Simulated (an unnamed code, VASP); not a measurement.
# Two plane-wave programs on TaC

The input POSCAR:

```
TaC
1.0
    0.0000000000      2.2230000000      2.2230000000
    2.2230000000      0.0000000000      2.2230000000
    2.2230000000      2.2230000000      0.0000000000
Ta C
1 1
Direct
    0.0000000000      0.0000000000      0.0000000000
    0.5000000000      0.5000000000      0.5000000000
```

INCAR.step1

```
PREC = Accurate ; ENCUT = 770
ISMEAR = -1 ; SIGMA = 0.15
LREAL = F ; LASPH = T
NELM = 120 ; NBANDS = 16
GGA = PE ; ALGO = Normal
EDIFF = 1E-5 ; LWAVE = T
LCHARG = F ; GGA_COMPAT = F
```

INCAR.step2

```
PREC = Accurate ; ENCUT = 770
EDIFF = 1E-6 ; ISMEAR = -1
SIGMA = 0.15 ; LREAL = F
LASPH = T ; NELM = 120
ALGO = Normal ; ISIF = 2
LWAVE = F ; LCHARG = F
METAGGA = R2SCAN ; LMIXTAU = T
NBANDS = 16 ; ISTART = 1
GGA_COMPAT = F
```

KPOINTS

```
regular mesh
0
Gamma
  11 11 11
```

Input for the unnamed code:

```yaml
crystal:
  lattice:
    - [0.0, 2.223, 2.223]
    - [2.223, 0.0, 2.223]
    - [2.223, 2.223, 0.0]
  atoms:
    - { symbol: Ta, position: [0.0, 0.0, 0.0] }
    - { symbol: C, position: [0.5, 0.5, 0.5] }
basis:
  ecutwfc: 500.0
kpoints:
  mp_grid:
    grid: [11, 11, 11]
hamiltonian:
  xc: r2scan
  pseudopotentials:
    kind: paw
scf:
  occupations:
    method: fermi_dirac
    width: 0.15
output:
  forces: true
  stress: true
```

Alike in both runs: task single point; functional r2SCAN; k mesh 11 × 11 × 11; occupations fermi-dirac, width 0.15 eV; no spin polarisation.

|  | VASP | unnamed code |
| --- | --- | --- |
| version | VASP 6.6.1 | unnamed code |
| potentials or method | VASP PAW PBE potentials, release 64 (Ta_sv_GW, C), cutoff 770 eV | plane waves, PAW |
| valence electrons in the cell | 17 | 17 |

|  | VASP | unnamed code | unnamed code less VASP |
| --- | --- | --- | --- |
| pressure (GPa) | 3.8 | 3.9 | +0.15 |

VASP's potentials were made for PBE, not for r2SCAN.

Spin-orbit coupling is off throughout.
